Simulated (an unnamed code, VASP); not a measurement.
LaAgS2: VASP beside the unnamed code

INCAR

```
PREC = Accurate ; ENCUT = 630
EDIFF = 1E-6 ; ISMEAR = -1
SIGMA = 0.02 ; LREAL = F
LASPH = T ; NELM = 200
ALGO = Normal ; ISIF = 2
LWAVE = F ; LCHARG = F
GGA = PE ; NBANDS = 29
GGA_COMPAT = F ; LMAXMIX = 6
```

KPOINTS

```
regular mesh
0
Gamma
  6 6 6
```

File POSCAR:

```
LaAgS2
1.0
    4.2464883002      0.0000000000      0.0000000000
    0.0000000000      4.2464883002      0.0000000000
    0.0000000000      0.0000000000      5.6048983260
Ag S La
1 2 1
Direct
    0.0000000000      0.0000000000      0.0000000000
    0.0000000000      0.0000000000      0.5000000000
    0.5000000000      0.5000000000      0.0000000000
    0.5000000000      0.5000000000      0.5000000000
```

Input for the unnamed code:

```yaml
crystal:
  lattice:
    - [4.2464883002, 0.0, 0.0]
    - [0.0, 4.2464883002, 0.0]
    - [0.0, 0.0, 5.604898326]
  atoms:
    - { symbol: Ag, position: [0.0, 0.0, 0.0] }
    - { symbol: S, position: [0.0, 0.0, 0.5] }
    - { symbol: La, position: [0.5, 0.5, 0.5] }
    - { symbol: S, position: [0.5, 0.5, 0.0] }
kpoints:
  mp_grid: { grid: [6, 6, 6] }
  band_path:
    path:
      - [0.0, 0.0, 0.0]
      - [0.0, 0.5, 0.0]
      - [0.5, 0.5, 0.0]
      - [0.0, 0.0, 0.5]
      - [0.0, 0.5, 0.5]
      - [0.5, 0.5, 0.5]
      - [0.15, 0.15, 0.5]
    npoints: 1
hamiltonian:
  xc: pbe
scf:
  occupations: { method: fermi_dirac, width: 0.02 }
  n_extra_bands: 5
output:
  forces: true
  stress: true
  eigenvalues: true
```

Change from the starting cell: biaxial_xy strain +2.8%.

Alike in both runs: task single point; functional PBE; k mesh 6 × 6 × 6; occupations fermi-dirac, width 0.02 eV; no spin polarisation.

|  | VASP | unnamed code |
| --- | --- | --- |
| version | VASP 6.6.1 | unnamed code |
| potentials or method | VASP PAW PBE potentials, release 64 (Ag_sv_GW, S, La) | plane waves, PAW |
| plane-wave cutoff (eV) | 630 | 420 |
| valence electrons in the cell | 42 | 42 |

The unnamed code gave:

- pressure (GPa): -2.7

**Question.** Estimate VASP's values.

**Answer.** Pressure (GPa): -2.8.

Neither program's run includes spin-orbit coupling.
